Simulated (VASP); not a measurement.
# EuS (Fm-3m) in VASP: further runs

The runs below take EuS through relaxation of cell and atoms, with r2SCAN+U.

Everything below comes from runs of VASP 6.6.1. Logs are shortened: lines on timing, memory, paths and dates and some standing lists are left out, and cuts for length are marked.

## (1) The cell of the first run

It takes space group Fm-3m (No. 225, cubic). Conventional cell: a = 5.957 Å, b = 5.957 Å, c = 5.957 Å, α = 90.00°, β = 90.00°, γ = 90.00°. Eu (site symmetry m-3m) has 6 S at 2.98 Å within 3.9 Å. Within 3.9 Å of S (site symmetry m-3m) lie 6 Eu at 2.98 Å.

## (2) Relaxation of cell and atoms, r2SCAN+U, collinear spin, ferromagnetic start, target pressure -2 GPa, at which the enthalpy is minimised

POSCAR reads:

```
EuS
1.0
    0.0000000000      2.9785000000      2.9785000000
    2.9785000000      0.0000000000      2.9785000000
    2.9785000000      2.9785000000      0.0000000000
Eu S
1 1
Direct
    0.0000000000      0.0000000000      0.0000000000
    0.5000000000      0.5000000000      0.5000000000
```

INCAR.step1 reads:

```
  PREC = Accurate
  ENCUT = 800
  ISMEAR = 1
  SIGMA = 0.0676
  LREAL = F
  LASPH = T
  NELM = 200
  ISPIN = 2
  MAGMOM = 9.1 0
  LMAXMIX = 6
  LDAU = T
  LDAUTYPE = 2
  LDAUL = 3 -1
  LDAUU = 3 0
  LDAUJ = 0 0
  GGA = PE
  ALGO = Normal
  EDIFF = 1E-5
  LWAVE = T
  LCHARG = F
  GGA_COMPAT = F
  IBRION = 2
  ISIF = 3
  EDIFFG = -0.005
  NELMIN = 4
  NSW = 100
```

INCAR.step2 reads:

```
  PREC = Accurate
  ENCUT = 800
  EDIFF = 1E-7
  ISMEAR = 1
  SIGMA = 0.0676
  LREAL = F
  LASPH = T
  NELM = 200
  ALGO = Normal
  ISIF = 3
  LWAVE = F
  LCHARG = F
  ISPIN = 2
  MAGMOM = 9.1 0
  LORBIT = 11
  LMAXMIX = 6
  LDAU = T
  LDAUTYPE = 2
  LDAUL = 3 -1
  LDAUU = 3 0
  LDAUJ = 0 0
  LDAUPRINT = 1
  METAGGA = R2SCAN
  LMIXTAU = T
  IBRION = 2
  NSW = 80
  EDIFFG = -0.01
  PSTRESS = -20.0
  ISTART = 1
  GGA_COMPAT = F
  NELMIN = 4
```

KPOINTS reads:

```
Automatic mesh
0
Gamma
  7 7 7
```

Potentials or basis: VASP PAW PBE potentials, release 64 (Eu, S).

Launch:

```
$ cat potpaw_PBE.64/Eu/POTCAR potpaw_PBE.64/S/POTCAR > POTCAR
$ cp INCAR.step1 INCAR
$ mpirun -np 1 vasp_std > vasp.out
$ cp INCAR.step2 INCAR
$ mpirun -np 1 vasp_std > vasp.out
```

OUTCAR:

```text
PREC = Accurate
   ENCUT = 800
   EDIFF = 1E-7
   ISMEAR = 1
   LREAL = F
   LASPH = T
   NELM = 200
   ISIF = 3
   ISPIN = 2
   LORBIT = 11
   METAGGA = R2SCAN
   IBRION = 2
   NSW = 80
   EDIFFG = -0.01
   PSTRESS = -20.0
   ISTART = 1
   NELMIN = 4

 ion  position               nearest neighbor table
   1  0.000  0.000  0.000-   2 2.98   2 2.98   2 2.98   2 2.98   2 2.98   2 2.98
   2  0.500  0.500  0.500-   1 2.98   1 2.98   1 2.98   1 2.98   1 2.98   1 2.98

  LATTYP: Found a face centered cubic cell.
 ALAT       =     5.9570000000

  Lattice vectors:

 A1 = (   0.0000000000,   2.9785000000,   2.9785000000)
 A2 = (   2.9785000000,   0.0000000000,   2.9785000000)
 A3 = (   2.9785000000,   2.9785000000,   0.0000000000)

Analysis of symmetry for initial positions (statically):
=====================================================================
 Subroutine PRICEL returns:
 Original cell was already a primitive cell.

 Routine SETGRP: Setting up the symmetry group for a
 face centered cubic supercell.

 Subroutine GETGRP returns: Found 48 space group operations
 (whereof 48 operations were pure point group operations)
 out of a pool of 48 trial point group operations.

The static configuration has the point symmetry O_h .

Analysis of symmetry for dynamics (positions and initial velocities):
=====================================================================
 Subroutine PRICEL returns:
 Original cell was already a primitive cell.

 Routine SETGRP: Setting up the symmetry group for a
 face centered cubic supercell.

 Subroutine GETGRP returns: Found 48 space group operations
 (whereof 48 operations were pure point group operations)
 out of a pool of 48 trial point group operations.

The dynamic configuration has the point symmetry O_h .

Analysis of structural, dynamic, and magnetic symmetry:
=====================================================================
 Subroutine PRICEL returns:
 Original cell was already a primitive cell.

 Routine SETGRP: Setting up the symmetry group for a
 face centered cubic supercell.

 Subroutine GETGRP returns: Found 48 space group operations
 (whereof 48 operations were pure point group operations)
 out of a pool of 48 trial point group operations.

The overall configuration has the point symmetry O_h .

 Subroutine INISYM returns: Found 48 space group operations
 (whereof 48 operations are pure point group operations),
 and found     1 'primitive' translations

----------------------------------------------------------------------------------------

                                     Primitive cell

  volume of cell :      52.8473

  direct lattice vectors                    reciprocal lattice vectors
     0.000000000  2.978500000  2.978500000    -0.167869733  0.167869733  0.167869733
     2.978500000  0.000000000  2.978500000     0.167869733 -0.167869733  0.167869733
     2.978500000  2.978500000  0.000000000     0.167869733  0.167869733 -0.167869733

  length of vectors
     4.212235096  4.212235096  4.212235096     0.290758907  0.290758907  0.290758907

  position of ions in fractional coordinates (direct lattice)
[... 97 lines left out ...]
  Thomas-Fermi vector in A             =   2.375065
   LORBIT       =     11    0 simple, 1 ext, 2 COOP (PROOUT), +10 PAW based schemes
 LDA+U is selected, type is set to LDAUTYPE =  2
   angular momentum for each species LDAUL =     3   -1
   U (eV)           for each species LDAUU =   3.0  0.0
   J (eV)           for each species LDAUJ =   0.0  0.0
   METAGGA = R2SCAN    functional components
   LHFCALC =     F    Hartree Fock is set to
   AEXX    =    0.0000 exact exchange contribution
   IVDW    =     0    specifies the selected vdW correction
   LEPSILON=     F    determine dielectric tensor
   LRPA    =     F    only Hartree local field effects (RPA)
 conjugate gradient relaxation of ions
 spin polarized calculation
 Methfessel and Paxton  Order N= 1 SIGMA  =   0.07
  energy-cutoff  :      800.00
  volume of cell :       52.85
 maximum number of plane-waves:      2738
[... 44 lines left out ...]
  o =  0.0007  v =  0.0000  0.0000  0.0000  0.0000  0.0000  0.0000  0.0000 -0.0005 -0.0000  0.0007 -0.0000 -0.7906  0.0002 -0.6124      0.0000  0.0000  0.0000  0.0000  0.0000  0.0000  0.0000  0.0000  0.0000  0.0000  0.0000  0.0000  0.0000  0.0000
  o =  0.0025  v =  0.0000  0.0000  0.0000  0.0000  0.0000  0.0000  0.0000 -0.0072 -0.0000 -0.0056  1.0000  0.0003  0.0000 -0.0004      0.0000  0.0000  0.0000  0.0000  0.0000  0.0000  0.0000  0.0000  0.0000  0.0000  0.0000  0.0000  0.0000  0.0000
  o =  0.0025  v =  0.0000  0.0000  0.0000  0.0000  0.0000  0.0000  0.0000 -0.7905  0.0000 -0.6123 -0.0091 -0.0013  0.0000  0.0017      0.0000  0.0000  0.0000  0.0000  0.0000  0.0000  0.0000  0.0000  0.0000  0.0000  0.0000  0.0000  0.0000  0.0000
  o =  0.0025  v =  0.0000  0.0000  0.0000  0.0000  0.0000  0.0000  0.0000  0.0017  0.0000  0.0013  0.0005 -0.6124 -0.0000  0.7906      0.0000  0.0000  0.0000  0.0000  0.0000  0.0000  0.0000  0.0000  0.0000  0.0000  0.0000  0.0000  0.0000  0.0000
  o =  0.9697  v =  0.0000  0.0000 -0.0000 -0.9547 -0.1822  0.0000  0.2352  0.0000  0.0000  0.0000  0.0000  0.0000  0.0000  0.0000      0.0000  0.0000  0.0000  0.0000  0.0000  0.0000  0.0000  0.0000  0.0000  0.0000  0.0000  0.0000  0.0000  0.0000
  o =  0.9697  v =  0.0000  0.0000  0.0000 -0.2975  0.5846  0.0000 -0.7548  0.0000  0.0000  0.0000  0.0000  0.0000  0.0000  0.0000      0.0000  0.0000  0.0000  0.0000  0.0000  0.0000  0.0000  0.0000  0.0000  0.0000  0.0000  0.0000  0.0000  0.0000
  o =  0.9697  v = -0.7906 -0.0000 -0.6124 -0.0000  0.0000 -0.0000 -0.0000  0.0000  0.0000  0.0000  0.0000  0.0000  0.0000  0.0000      0.0000  0.0000  0.0000  0.0000  0.0000  0.0000  0.0000  0.0000  0.0000  0.0000  0.0000  0.0000  0.0000  0.0000
  o =  0.9714  v =  0.0000  1.0000 -0.0000  0.0000 -0.0000  0.0000  0.0000  0.0000  0.0000  0.0000  0.0000  0.0000  0.0000  0.0000      0.0000  0.0000  0.0000  0.0000  0.0000  0.0000  0.0000  0.0000  0.0000  0.0000  0.0000  0.0000  0.0000  0.0000
  o =  0.9734  v =  0.6124 -0.0000 -0.7906 -0.0000  0.0000 -0.0000 -0.0000  0.0000  0.0000  0.0000  0.0000  0.0000  0.0000  0.0000      0.0000  0.0000  0.0000  0.0000  0.0000  0.0000  0.0000  0.0000  0.0000  0.0000  0.0000  0.0000  0.0000  0.0000
  o =  0.9734  v =  0.0000  0.0000  0.0000 -0.0000 -0.7904  0.0212 -0.6122  0.0000  0.0000  0.0000  0.0000  0.0000  0.0000  0.0000      0.0000  0.0000  0.0000  0.0000  0.0000  0.0000  0.0000  0.0000  0.0000  0.0000  0.0000  0.0000  0.0000  0.0000
  o =  0.9734  v =  0.0000 -0.0000 -0.0000  0.0000  0.0168  0.9998  0.0130  0.0000  0.0000  0.0000  0.0000  0.0000  0.0000  0.0000      0.0000  0.0000  0.0000  0.0000  0.0000  0.0000  0.0000  0.0000  0.0000  0.0000  0.0000  0.0000  0.0000  0.0000

--------------------------------------- Ionic step        3  -------------------------------------------

 number of electron      22.9999999 magnetization       6.9999999

 Free energy of the ion-electron system (eV)
  ---------------------------------------------------
  ext. energy  EPLUGINS =         0.00000000
  ---------------------------------------------------
  free energy    TOTEN  =       -52.20986714 eV

  energy without entropy =      -52.20993452  energy(sigma->0) =      -52.20988960

 E-fermi :   3.6278     XC(G=0):  -9.8805

 val. band max:        3.5717404663   @ k =   0.0000   0.0000   0.0000
 cond. band min:       3.6856590612   @ k =   0.4286   0.4286   0.0000
 fundamental gap:      0.1139185949
 Fermi energy:         3.6277552821

 spin component 1

 k-point     1 :       0.0000    0.0000    0.0000
  band No.  band energies     occupation
      1     -38.4279      1.00000
      2     -16.6402      1.00000
      3     -16.6402      1.00000
      4     -16.6402      1.00000
      5      -9.9737      1.00000
      6       1.0174      1.00000
[... 945 lines left out ...]
  energy  without entropy=      -52.2099345179  energy(sigma->0) =      -52.20988960

  enthalpy is  TOTEN    =       -52.8922534909 eV   P V=       -0.6823863541

 reached required accuracy - stopping structural energy minimisation

 total charge

# of ion       s       p       d       f       tot
--------------------------------------------------
    1        2.034   5.824   0.220   6.803  14.881
    2        1.305   2.467   0.000   0.000   3.771
--------------------------------------------------
tot          3.339   8.290   0.220   6.803  18.653

 magnetization (x)

# of ion       s       p       d       f       tot
--------------------------------------------------
    1       -0.027  -0.195   0.048   6.785   6.611
    2       -0.008  -0.066   0.000   0.000  -0.074
--------------------------------------------------
tot         -0.035  -0.260   0.048   6.785   6.538
```

It took 24 min on 1 thread of Intel Xeon 6975P-C (Granite Rapids), shared host; peak memory 0.38 GiB.

Results:

| Property | Result |
| --- | --- |
| Free energy | -52.2099 eV |
| Relaxed volume | 27.33 Å³/atom |
| Relaxed cell | a = 4.260 Å, b = 4.260 Å, c = 4.260 Å, α = 60.00°, β = 60.00°, γ = 60.00° |
| Space group after relaxing (to 0.1 Å) | Fm-3m (No. 225) |
| Energy change on relaxing (the run minimises the enthalpy) | +7.1 meV/atom |
| Ionic steps | 3 |
| Pressure after relaxing | -2.0 GPa |
| Band gap on the k mesh | 0.11 eV (least direct gap 0.29 eV) |
| Net moment | 7.00 μB per cell |
| Site moments | Eu +6.61; S -0.07 μB |
| Valence electrons inside the program's atomic spheres | Eu 14.88; S 3.77 |

The path:
```tsv
step	energy change (eV)	largest force (eV/Å)	pressure (GPa)	volume (Å³)
1	0.0000	0.0000	-0.48	52.85
2	0.0158	0.0000	-2.10	54.79
3	0.0142	0.0000	-1.98	54.67
```

Final structure:
```
Eu S
1.0
     0.00000    3.01227    3.01227
     3.01227    0.00000    3.01227
     3.01227    3.01227    0.00000
Eu S
1 1
Direct
  0.00000 0.00000 0.00000
  0.50000 0.50000 0.50000
```

Eigenvalues of the final occupation matrices:
```csv
site,spin,trace,eigenvalues
site 1 f,1,6.80,0.97 0.97 0.97 0.97 0.97 0.97 0.97
site 1 f,2,0.01,0.00 0.00 0.00 0.00 0.00 0.00 0.00
```

Caveat: the cell is relaxed towards a set pressure, so the run minimises the enthalpy, not the energy; the PAW data sets were made with another functional, which shifts forces and pressure a little; spin-orbit coupling is left out, which moves the levels of the heavy elements; an odd mesh through Γ misses points on the zone boundary, where band edges can lie; a cell with one magnetic atom can't hold antiferromagnetic order, which such compounds often take. The state reached can hang on the start; a lower one may exist.

[end of part 1 of 2]

The gap in the log of VASP goes by the Fermi energy; the results here count the filled bands.